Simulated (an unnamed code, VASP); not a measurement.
One calculation of Be, two programs

```xyz
2
Lattice="2.2142 0.0000 0.0000 -1.1071 1.9176 0.0000 0.0000 0.0000 3.4998" Properties=species:S:1:pos:R:3 pbc="T T T"
Be    0.0000    1.2784    0.8749
Be    1.1071    0.6392    2.6248
```

Alike in both runs: functional PBE; dispersion D3(BJ); k mesh 21 × 21 × 12; occupations gaussian, width 0.1 eV; no spin polarisation.

The unnamed code relaxed the structure, and its values are those at the end. VASP's run is a single point on that final structure, the one shown.

|  | VASP | unnamed code |
| --- | --- | --- |
| version | VASP 6.6.1 | unnamed code |
| potentials or method | VASP PAW PBE potentials, release 64 (Be) | scalar-relativistic, plane waves, PAW |
| plane-wave cutoff (eV) | 600 | 420 |
| valence electrons in the cell | 4 | 4 |

The unnamed code gave:

| Item | Value |
| --- | --- |
| gap on the k mesh at the Fermi level (eV) | none |
| pressure (GPa) | 0.0 |

**Question.** What did VASP give for the same quantities?

**Answer.** gap on the k mesh at the Fermi level (eV): none; pressure (GPa): 0.2.

A gap of «none» marks a metal or a gap that the smearing closes.

How long it took:

|  | unnamed code | VASP |
| --- | --- | --- |
| wall time | 5 s | not given |
| run on | 2 threads | 1 core |
| processor | Intel Xeon Platinum 8375C (Ice Lake) | Intel Xeon Platinum 8375C (Ice Lake) |
| launch command | `dft run input.yaml --threads 2 --pin off --max-ram 5120MiB --backend cpu --events-out ev --progress --plain --runs-dir out` | `mpirun -np 1 vasp_std > vasp.out` |

Each time is that of a single run on a host shared with other jobs, which can slow it. The unnamed code's time covers its whole relaxation, of 5 steps. The unnamed code was a development build.
